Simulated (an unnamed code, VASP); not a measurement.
Two plane-wave programs on CsGaB

```
Cs Ga B
1.0
     4.12784    0.00000    0.00000
     0.00000    4.12784    0.00000
     0.00000    0.00000    6.96986
Cs Ga B
1 1 1
Direct
  0.50000 0.50000 0.50000
  0.50000 0.50000 0.00000
  0.00000 0.00000 0.50000
```

Alike in both runs: functional PBE; k mesh 4 × 4 × 4; occupations gaussian, width 0.1 eV; no spin polarisation.

The unnamed code relaxed the structure, and its values are those at the end. VASP's run is a single point on that final structure, the one shown.

|  | VASP | unnamed code |
| --- | --- | --- |
| version | VASP 6.6.1 | unnamed code |
| potentials or method | VASP PAW PBE potentials, release 64 (Cs_sv, Ga_d, B) | scalar-relativistic, plane waves, PAW |
| plane-wave cutoff (eV) | 520 | 420 |
| valence electrons in the cell | 25 | 25 |

|  | VASP | unnamed code | unnamed code less VASP |
| --- | --- | --- | --- |
| gap on the k mesh at the Fermi level (eV) | none | none | - |
| pressure (GPa) | 0.1 | 0.1 | -0.05 |

A gap of «none» marks a metal or a gap that the smearing closes.

The k mesh is coarse, so the values compare programs but aren't converged. Spin-orbit coupling is off throughout.

Time and hardware:

- unnamed code: 16 s of wall time on 1 thread of an Arm Neoverse V2, started by `dft run input.yaml --threads 1 --pin off --max-ram 2048MiB --backend cpu --events-out ev --progress --plain --runs-dir out`.

Each time is that of a single run on a shared host, so it is rough. The unnamed code's time covers its whole relaxation, of 7 steps. The unnamed code was a development build.
